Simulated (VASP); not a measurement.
Here is a VASP 6.6.1 calculation.

File INCAR:

```
SYSTEM = Mn
ALGO = Normal ; EDIFF = 1E-6
ENCUT = 520 ; ISIF = 2
ISMEAR = -1 ; LASPH = .TRUE.
LCHARG = .FALSE. ; LREAL = .FALSE.
LWAVE = .FALSE. ; NBANDS = 20
NELM = 80 ; PREC = Accurate
SIGMA = 0.1
```

Contents of KPOINTS:

```
k-points
0
G
  17 17 9
  0 0 0
```

POSCAR

```
Mn
1.0
    2.5262298460      0.0000000000      0.0000000000
   -1.2631149230      2.1877792224      0.0000000000
    0.0000000000      0.0000000000      4.0736593430
Mn
2
Direct
    0.3333333333      0.6666666667      0.2500000000
    0.6666666667      0.3333333333      0.7500000000
```

Potentials or basis: VASP PAW LDA potentials, release 64 (Mn_pv).

The run is started by

```sh
$ cat potpaw_LDA.64/Mn_pv/POTCAR > POTCAR
$ mpirun -np 1 vasp_std > vasp.out
```

(1) Estimate the pressure.

(2) What does it give for the band gap on the k mesh?

Results:

(1) -28.9 GPa.

(2) zero (band 13 reaches 10.43 eV, above the bottom of band 14 at 8.59 eV).

Caveat: the run has no spin polarisation.

Cost: the LDA single point behind this (2 atoms in its input) took 32 s of wall time on one MPI rank of AMD EPYC 9R45 (Zen 5). The host was shared with other jobs, which can slow a run.
